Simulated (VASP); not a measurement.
# MgCd3Te4 (P-43m) in VASP: further runs

Aim: see how the results for MgCd3Te4 move with the level of theory and the settings. Levels: PBE, r2SCAN. Tasks: single point.

All numbers are computed with VASP 6.6.1; they aren't measurements. Logs are shortened: lines on timing, memory, paths and dates and some standing lists are left out, and cuts for length are marked.

## 1. The cell of the first run

It takes space group P-43m (No. 215, cubic). The conventional cell has a = 6.656 Å, b = 6.656 Å, c = 6.656 Å, α = 90.00°, β = 90.00°, γ = 90.00°. Within 3.8 Å of Mg (site symmetry -43m) lie 4 Te at 2.85 Å. Te (site symmetry 3m) has 1 Mg at 2.85 Å and 3 Cd at 2.89 Å within 3.8 Å. Cd (site symmetry -42m) has 4 Te at 2.89 Å within 3.8 Å.

## 2. Single point, PBE (36.87 Å³/atom)

File INCAR:

```
PREC     = Accurate       # precision mode
ENCUT    = 520            # plane-wave cutoff, eV
EDIFF    = 1E-6           # SCF threshold, eV
ISMEAR   = 0              # smearing method
SIGMA    = 0.01           # smearing width, eV
LREAL    = F              # projectors in reciprocal space
LASPH    = T              # aspherical terms in the spheres
NELM     = 80             # most SCF steps
ALGO     = Normal         # electronic algorithm
ISIF     = 2              # what is computed and relaxed
LWAVE    = F              # write WAVECAR
LCHARG   = F              # write CHGCAR
GGA      = PE             # functional
NBANDS   = 41             # bands
```

File KPOINTS:

```
Automatic mesh
0
Gamma
  4 4 4
```

File POSCAR:

```
MgCd3Te4
1.0
    6.6564090834      0.0000000000      0.0000000000
    0.0000000000      6.6564090834      0.0000000000
    0.0000000000      0.0000000000      6.6564090834
Mg Te Cd
1 4 3
Direct
    0.0000000000      0.0000000000      0.0000000000
    0.2472029275      0.2472029275      0.2472029275
    0.7527970725      0.7527970725      0.2472029275
    0.7527970725      0.2472029275      0.7527970725
    0.2472029275      0.7527970725      0.7527970725
    0.5000000000      0.5000000000      0.0000000000
    0.5000000000      0.0000000000      0.5000000000
    0.0000000000      0.5000000000      0.5000000000
```

Potentials or basis: VASP PAW PBE potentials, release 64 (Mg, Te, Cd).

Run with:

```console
cat potpaw_PBE.64/Mg/POTCAR potpaw_PBE.64/Te/POTCAR potpaw_PBE.64/Cd/POTCAR > POTCAR
mpirun -np 1 vasp_std > vasp.out
```

OUTCAR:

```text
PREC = Accurate
   ENCUT = 520
   EDIFF = 1E-6
   ISMEAR = 0
   LREAL = F
   LASPH = T
   NELM = 80
   ISIF = 2
   GGA = PE

 ion  position               nearest neighbor table
   1  0.000  0.000  0.000-   2 2.85   3 2.85   4 2.85   5 2.85
   2  0.247  0.247  0.247-   1 2.85   6 2.89   7 2.89   8 2.89
   3  0.753  0.753  0.247-   1 2.85   6 2.89   7 2.89   8 2.89
   4  0.753  0.247  0.753-   1 2.85   6 2.89   7 2.89   8 2.89
   5  0.247  0.753  0.753-   1 2.85   6 2.89   7 2.89   8 2.89
   6  0.500  0.500  0.000-   2 2.89   3 2.89   4 2.89   5 2.89
   7  0.500  0.000  0.500-   2 2.89   3 2.89   4 2.89   5 2.89
   8  0.000  0.500  0.500-   2 2.89   3 2.89   4 2.89   5 2.89

  LATTYP: Found a simple cubic cell.
 ALAT       =     6.6564090834

  Lattice vectors:

 A1 = (   6.6564090834,   0.0000000000,   0.0000000000)
 A2 = (   0.0000000000,   6.6564090834,   0.0000000000)
 A3 = (   0.0000000000,   0.0000000000,   6.6564090834)

Analysis of symmetry for initial positions (statically):
=====================================================================
 Subroutine PRICEL returns:
 Original cell was already a primitive cell.

 Routine SETGRP: Setting up the symmetry group for a
 simple cubic supercell.

 Subroutine GETGRP returns: Found 24 space group operations
 (whereof 24 operations were pure point group operations)
 out of a pool of 48 trial point group operations.

The static configuration has the point symmetry T_d .

Analysis of symmetry for dynamics (positions and initial velocities):
=====================================================================
 Subroutine PRICEL returns:
 Original cell was already a primitive cell.

 Routine SETGRP: Setting up the symmetry group for a
 simple cubic supercell.

 Subroutine GETGRP returns: Found 24 space group operations
 (whereof 24 operations were pure point group operations)
 out of a pool of 48 trial point group operations.

The dynamic configuration has the point symmetry T_d .

 Subroutine INISYM returns: Found 24 space group operations
 (whereof 24 operations are pure point group operations),
 and found     1 'primitive' translations

----------------------------------------------------------------------------------------

                                     Primitive cell

  volume of cell :     294.9307

  direct lattice vectors                    reciprocal lattice vectors
     6.656409083  0.000000000  0.000000000     0.150231151  0.000000000  0.000000000
     0.000000000  6.656409083  0.000000000     0.000000000  0.150231151  0.000000000
     0.000000000  0.000000000  6.656409083     0.000000000  0.000000000  0.150231151

  length of vectors
     6.656409083  6.656409083  6.656409083     0.150231151  0.150231151  0.150231151

  position of ions in fractional coordinates (direct lattice)
     0.000000000  0.000000000  0.000000000
     0.247202927  0.247202927  0.247202927
     0.752797073  0.752797073  0.247202927
     0.752797073  0.247202927  0.752797073
     0.247202927  0.752797073  0.752797073
     0.500000000  0.500000000  0.000000000
     0.500000000  0.000000000  0.500000000
     0.000000000  0.500000000  0.500000000

  ion indices of the primitive-cell ions
   primitive index   ion index
                 1           1
                 2           2
                 3           3
                 4           4
                 5           5
                 6           6
                 7           7
                 8           8

----------------------------------------------------------------------------------------

 KPOINTS: Automatic mesh

Automatic generation of k-mesh.
 Grid dimensions read from file:
 generate k-points for:    4    4    4

 Generating k-lattice:

  Cartesian coordinates                     Fractional coordinates (reciprocal lattice)
     0.037557788  0.000000000  0.000000000     0.250000000  0.000000000  0.000000000
     0.000000000  0.037557788  0.000000000     0.000000000  0.250000000  0.000000000
     0.000000000  0.000000000  0.037557788     0.000000000  0.000000000  0.250000000

  Length of vectors
     0.037557788  0.037557788  0.037557788

  Shift w.r.t. Gamma in fractional coordinates (k-lattice)
     0.000000000  0.000000000  0.000000000

 Subroutine IBZKPT returns following result:
 ===========================================

 Found     10 irreducible k-points:

 Following reciprocal coordinates:
            Coordinates               Weight
  0.000000  0.000000  0.000000      1.000000
  0.250000  0.000000  0.000000      6.000000
  0.500000  0.000000  0.000000      3.000000
  0.250000  0.250000  0.000000     12.000000
  0.500000  0.250000  0.000000     12.000000
  0.500000  0.500000  0.000000      3.000000
  0.250000  0.250000  0.250000      8.000000
  0.500000  0.250000  0.250000     12.000000
  0.500000  0.500000  0.250000      6.000000
  0.500000  0.500000  0.500000      1.000000
   k-points           NKPTS =     10   k-points in BZ     NKDIM =     10   number of bands    NBANDS=     41
   number of dos      NEDOS =    301   number of ions     NIONS =      8
   total plane-waves  NPLWV = 125000
   dimension x,y,z NGX =    50 NGY =   50 NGZ =   50
   dimension x,y,z NGXF=   100 NGYF=  100 NGZF=  100
   ions per type =               1   4   3
   NGX,Y,Z   is equivalent  to a cutoff of  12.49, 12.49, 12.49 a.u.
   NGXF,Y,Z  is equivalent  to a cutoff of  24.98, 24.98, 24.98 a.u.
 SYSTEM =  unknown system
   PREC   = accura    normal or accurate (medium, high low for compatibility)
   ISTART =      0    job   : 0-new  1-cont  2-samecut
   ICHARG =      2    charge: 1-file 2-atom 10-const
   ISPIN  =      1    spin polarized calculation?
   LNONCOLLINEAR =      F non collinear calculations
   LSORBIT =      F    spin-orbit coupling
   LASPH  =      T    aspherical Exc in radial PAW
   ENCUT  =  520.0 eV  38.22 Ry    6.18 a.u.  12.38 12.38 12.38*2*pi/ulx,y,z
   NELM   =     80;   NELMIN=  2; NELMDL= -5     # of ELM steps
   EDIFF  = 0.1E-05   stopping-criterion for ELM
   LREAL  =      F    real-space projection
   EDIFFG = 0.1E-04   stopping-criterion for IOM
   NSW    =      0    number of steps for IOM
   IBRION =     -1    ionic relax: 0-MD 1-quasi-New 2-CG
   NFREE  =      0    steps in history (QN), initial steepest desc. (CG)
   ISIF   =      2    stress and relaxation
   ISYM   =      2    0-nonsym 1-usesym 2-fastsym
   POTIM  = 0.5000    time-step for ionic-motion
   TEBEG  =    0.0;   TEEND  =   0.0 temperature during run
   PSTRESS=    0.0 pullay stress
   NELECT =      62.0000    total number of electrons
   NUPDOWN=      -1.0000    fix difference up-down
   EMIN   =  10.00;   EMAX   =-10.00  energy-range for DOS
   EFERMI =   0.00;   METHOD = LEGACY
   ISMEAR =     0;   SIGMA  =   0.01  broadening in eV -4-tet -1-fermi 0-gaus
   EFERMI_NEDOS =   21; number of points for ismear=-14 and -15
   IALGO  =     38    algorithm
   IMIX   =      4    mixing-type and parameters
     AMIX     =   0.40;   BMIX     =  1.00
     AMIX_MAG =   1.60;   BMIX_MAG =  1.00
  volume/ion in A,a.u.               =      36.87       248.79
  Fermi-wavevector in a.u.,A,eV,Ry     =   0.973417  1.839491 12.892061  0.947540
  Thomas-Fermi vector in A             =   2.103794
   LORBIT       =      0    0 simple, 1 ext, 2 COOP (PROOUT), +10 PAW based schemes
   GGA     = PE    functional components
   LHFCALC =     F    Hartree Fock is set to
   AEXX    =    0.0000 exact exchange contribution
   IVDW    =     0    specifies the selected vdW correction
   LEPSILON=     F    determine dielectric tensor
   LRPA    =     F    only Hartree local field effects (RPA)
 non-spin polarized calculation
 Gauss-broadening in eV      SIGMA  =   0.01
  energy-cutoff  :      520.00
  volume of cell :      294.93
 maximum number of plane-waves:      8025
 NGX is ok and might be reduce to    50
   NGX = 25   NGY = 25   NGZ = 25

 number of electron      62.0000002 magnetization

 Free energy of the ion-electron system (eV)
  ---------------------------------------------------
  ext. energy  EPLUGINS =         0.00000000
  ---------------------------------------------------
  free energy    TOTEN  =       -20.79820780 eV

  energy without entropy =      -20.79820780  energy(sigma->0) =      -20.79820780

 E-fermi :   1.6106     XC(G=0):  -8.0567

 val. band max:        1.5394172773   @ k =   0.0000   0.0000   0.0000
 cond. band min:       2.4424676780   @ k =   0.0000   0.0000   0.0000
 fundamental gap:      0.9030504007
 Fermi energy:         1.6106459535

 k-point     1 :       0.0000    0.0000    0.0000
  band No.  band energies     occupation
      1      -8.9773      2.00000
      2      -8.5096      2.00000
      3      -8.5096      2.00000
      4      -8.5096      2.00000
      5      -6.3151      2.00000
      6      -6.3151      2.00000
[... 33 lines left out ...]
     40       6.3730      0.00000
     41       6.3730      0.00000

 k-point     2 :       0.2500    0.0000    0.0000
  band No.  band energies     occupation
      1      -8.9096      2.00000
      2      -8.5761      2.00000
      3      -8.5101      2.00000
      4      -8.5101      2.00000
      5      -6.3082      2.00000
      6      -6.3082      2.00000
[... 33 lines left out ...]
     40       6.8489      0.00000
     41       6.8489      0.00000

 k-point     3 :       0.5000    0.0000    0.0000
  band No.  band energies     occupation
      1      -8.7648      2.00000
      2      -8.7199      2.00000
      3      -8.5106      2.00000
      4      -8.5106      2.00000
      5      -6.2938      2.00000
      6      -6.2938      2.00000
[... 259 lines left out ...]
      2      -8.6115      2.00000
      3      -8.6115      2.00000
      4      -8.6074      2.00000
      5      -6.2974      2.00000
      6      -6.2942      2.00000
[... 33 lines left out ...]
     40       6.8936      0.00000
     41       7.1256      0.00000

 k-point    10 :       0.5000    0.5000    0.5000
  band No.  band energies     occupation
      1      -8.6543      2.00000
      2      -8.6087      2.00000
      3      -8.6087      2.00000
      4      -8.6087      2.00000
      5      -6.3005      2.00000
      6      -6.3005      2.00000
[... 33 lines left out ...]
     40       6.8926      0.00000
     41       6.9079      0.00000

------------------------ aborting loop because EDIFF is reached ----------------------------------------

  FORCE on cell =-STRESS in cart. coord.  units (eV):
  Direction    XX          YY          ZZ          XY          YZ          ZX
  --------------------------------------------------------------------------------------
  -------------------------------------------------------------------------------------
  Total       -1.6776305     -1.6776305     -1.6776305      0.0000000     -0.0000000      0.0000000
  in kB       -9.1135353     -9.1135353     -9.1135353      0.0000000     -0.0000000      0.0000000
  external PRESSURE =      -9.1135353 kB  Pullay stress =       0.0000000 kB

 VOLUME and BASIS-vectors are now :
 -----------------------------------------------------------------------------
  energy-cutoff  :      520.00
  volume of cell :      294.93
      direct lattice vectors                 reciprocal lattice vectors
     6.656409083  0.000000000  0.000000000     0.150231151  0.000000000  0.000000000
     0.000000000  6.656409083  0.000000000     0.000000000  0.150231151  0.000000000
     0.000000000  0.000000000  6.656409083     0.000000000  0.000000000  0.150231151

 POSITION                                       TOTAL-FORCE (eV/Angst)
 -----------------------------------------------------------------------------------
      0.00000      0.00000      0.00000        -0.000000     -0.000000     -0.000000
      1.64548      1.64548      1.64548        -0.000343     -0.000343     -0.000343
      5.01093      5.01093      1.64548         0.000343      0.000343     -0.000343
      5.01093      1.64548      5.01093         0.000343     -0.000343      0.000343
      1.64548      5.01093      5.01093        -0.000343      0.000343      0.000343
      3.32820      3.32820      0.00000         0.000000      0.000000     -0.000000
      3.32820      0.00000      3.32820        -0.000000     -0.000000     -0.000000
      0.00000      3.32820      3.32820        -0.000000     -0.000000     -0.000000
 -----------------------------------------------------------------------------------
    total drift:                               -0.000000     -0.000000     -0.000000

  FREE ENERGIE OF THE ION-ELECTRON SYSTEM (eV)
  ---------------------------------------------------
  free  energy   TOTEN  =       -20.7982077989 eV

  energy  without entropy=      -20.7982077989  energy(sigma->0) =      -20.79820780
```

Run time: 77 s. Hardware: 1 thread of AMD EPYC 9R45 (Zen 5), shared host; peak memory 0.37 GiB.

Results:

| Property | Result |
| --- | --- |
| Free energy | -20.7982 eV |
| Pressure | -0.9 GPa |
| Band gap on the k mesh | 0.90 eV |

Levels at points of the mesh, in eV from the valence-band top:
| k point | band 29 | band 30 | band 31 | band 32 | band 33 | band 34 |
| --- | --- | --- | --- | --- | --- | --- |
| (0.00, 0.00, 0.00) | 0.00 | 0.00 | 0.00 | 0.90 | 2.57 | 2.57 |
| (0.50, 0.00, 0.00) | -0.91 | -0.75 | -0.75 | 2.89 | 3.01 | 3.54 |
| (0.50, 0.50, 0.00) | -0.66 | -0.63 | -0.47 | 3.01 | 3.11 | 3.11 |
| (0.50, 0.50, 0.50) | -0.50 | -0.50 | -0.50 | 1.84 | 1.84 | 1.84 |

Caveat: spin-orbit coupling is left out, which moves the levels of the heavy elements.

[end of part 1 of 3]
